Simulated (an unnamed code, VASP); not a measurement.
# Ge in VASP and in the unnamed code

```
CELL_PARAMETERS angstrom
0.00000 2.83687 2.83687
2.83687 0.00000 2.83687
2.83687 2.83687 0.00000
ATOMIC_POSITIONS crystal
Ge 0.00000 0.00000 0.00000
Ge 0.25000 0.25000 0.25000
```

Alike in both runs: task single point; functional PBEsol; k mesh 6 × 6 × 6; occupations fermi-dirac, width 0.02 eV; no spin polarisation.

|  | VASP | unnamed code |
| --- | --- | --- |
| version | VASP 6.6.1 | unnamed code |
| potentials or method | VASP PAW PBE potentials, release 64 (Ge_d) | plane waves, PAW |
| plane-wave cutoff (eV) | 520 | 420 |
| valence electrons in the cell | 28 | 28 |

|  | VASP | unnamed code | unnamed code less VASP |
| --- | --- | --- | --- |
| pressure (GPa) | -0.3 | 0.2 | +0.46 |

VASP's potentials were made for PBE, not for PBEsol.

Time and hardware:

- unnamed code: 0.66 s of wall time on 4 threads (processor not recorded), started by `dft run input.yaml --threads 4 --pin off --max-ram 3686MiB --backend cpu --events-out ev --progress --plain --runs-dir out`.

Each time is that of a single run on a shared host, so it is rough. A time includes anything else that the run computed. The unnamed code was a development build.
